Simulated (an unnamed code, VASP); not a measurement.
## TiN: VASP beside the unnamed code

```
Ti N
1.0
     0.00000    2.11900    2.11900
     2.11900    0.00000    2.11900
     2.11900    2.11900    0.00000
Ti N
1 1
Direct
  0.00000 0.00000 0.00000
  0.50000 0.50000 0.50000
```

Alike in both runs: task single point; functional r2SCAN; k mesh 8 × 8 × 8; occupations gaussian, width 0.1 eV; collinear spin.

|  | VASP | unnamed code |
| --- | --- | --- |
| version | VASP 6.6.1 | unnamed code |
| potentials or method | VASP PAW PBE potentials, release 64 (Ti_sv, N) | scalar-relativistic, plane waves, PAW |
| plane-wave cutoff (eV) | 660 | 500 |
| valence electrons in the cell | 17 | 17 |

```tsv
	VASP	unnamed code	unnamed code less VASP
gap on the k mesh at the Fermi level (eV)	none	none	-
pressure (GPa)	0.7	-0.9	-1.62
net moment per atom (μB)	0.00	0.00	0.000
```

VASP's potentials were made for PBE, not for r2SCAN. A gap of «none» marks a metal or a gap that the smearing closes. The unnamed code's warnings: seeded moment not kept, stability check not made.

How long it took:

- unnamed code: 2.4 s of wall time on 4 threads of an Intel Xeon Platinum 8375C (Ice Lake), started by `dft run input.yaml --threads 4 --pin off --max-ram 9216MiB --backend cpu --events-out ev --progress --plain --runs-dir out`.

Each time is that of a single run on a host shared with other jobs, which can slow it. A time includes anything else that the run computed. The unnamed code was a development build. These times show the scale of the cost.
